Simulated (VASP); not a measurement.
**C: elastic constants with PBE**

Crystal: C.

```
C
1.0
     0.00000    1.76649    1.76649
     1.76649    0.00000    1.76649
     1.76649    1.76649    0.00000
C
2
Cartesian
  1.7665 1.7665 1.7665
  2.6497 2.6497 2.6497
```

| Item | Value |
| --- | --- |
| Program | VASP 6.6.1 |
| Task | elastic constants |
| Functional | PBE |
| Potentials or basis | VASP PAW PBE potentials, release 64 (C) |
| Cutoff | 600 eV |
| k mesh | 12 × 12 × 12 |
| Occupations | gaussian, width 0.01 eV |
| Spin | no spin polarisation |
| Dipole correction | no |
| Ions in elastic constants | relaxed |
| Further INCAR settings | ALGO = Normal; EDIFF = 1e-08; IBRION = 6; POTIM = 0.015; NSW = 1; ISIF = 3 |

```
Elastic constants C11, C12, C44 : 1126, 168, 602 GPa
Voigt bulk modulus              : 487 GPa
Highest phonon frequency at Γ   : 1336 cm⁻¹
```

Phonon frequencies in cm⁻¹ (negative: imaginary):
```csv
q point,frequencies
"(0.000, 0.000, 0.000)",0 0 0 1336 1336 1336
```

Elastic tensor in Voigt notation (GPa, in the Cartesian axes of the cell as first typed):
```
1126  168  168    0    0    0
 168 1126  168    0    0    0
 168  168 1126    0    0    0
   0    0    0  602    0    0
   0    0    0    0  602    0
   0    0    0    0    0  602
```

Clamped-ion elastic tensor (GPa):
```
1126  168  168    0    0    0
 168 1126  168    0    0    0
 168  168 1126    0    0    0
   0    0    0  610    0    0
   0    0    0    0  610    0
   0    0    0    0    0  610
```

It took 3.2 min on 1 thread of Intel(R) Xeon(R) Platinum 8259CL CPU @ 2.50GHz (Skylake/Cascade Lake), on a shared host, peak memory 0.19 GiB.

On the elastic constants: the cell is under a pressure of 15.1 GPa, the mean of the first three numbers on the first "in kB" line of OUTCAR. By convention, VASP's IBRION = 6 tables give the curvature of the energy in logarithmic strain, while the moduli and stability follow from the slopes of stress against strain. In a stressed cell the two differ by the pressure in the nine constants of the upper-left block (C11, C12, …, C33). So 15.1 GPa was added to those nine, and the others, such as C44, are unchanged. That makes C11 1126 GPa in place of 1111, and the Voigt bulk modulus 487 GPa in place of 472.

Caveat: the cell is under stress, which shifts elastic constants.
